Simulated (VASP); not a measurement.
# TiSe2: single point with BLYP

TiSe2:

```
Se Ti
1.0
     3.46382    0.00000    0.00000
    -1.73191    2.99975    0.00000
     0.00000    0.00000    5.88143
Se Ti
2 1
Cartesian
  1.7319 0.9999 4.3805
  0.0000 1.9998 1.5009
  0.0000 0.0000 0.0000
```

```json
{
 "Program": "VASP 6.6.1",
 "Task": "single point",
 "Functional": "BLYP",
 "Potentials or basis": "VASP PAW PBE potentials, release 64 (Se, Ti_sv)",
 "Cutoff": "500 eV",
 "k mesh": "9 × 9 × 5",
 "Occupations": "fermi-dirac, width 0.05 eV",
 "Spin": "no spin polarisation"
}
```

* Pressure: 12.8 GPa
* Largest force: 0.894 eV/Å
* Band gap on the k mesh: zero (bands 12 and 13 overlap by 0.61 eV)

Forces in eV/Å, atoms in the order of the input:
```
Se   0.000  0.000 -0.894
Se   0.000  0.000  0.894
Ti   0.000  0.000  0.000
```

Stress tensor (GPa, compression positive):
```
12.87  0.00  0.00
 0.00 12.87  0.00
 0.00  0.00 12.66
```

Levels at points of the mesh, in eV from the Fermi level:
```
           k point  band 9  band 10  band 11  band 12  band 13  band 14  band 15  band 16
(0.00, 0.00, 0.00)   -2.48     0.23     0.44     0.44     0.54     0.54     0.67     3.51
```

It took 45 s on 1 thread of AMD EPYC 9R45 96-Core Processor (Zen 5), on a shared host, peak memory 0.19 GiB.

Caveat: the cell stands under pressure; the PAW data sets were made with another functional, which shifts forces and pressure a little; this functional lacks dispersion, which binds the layers, so the pressure and a relaxed spacing across them are unreliable.
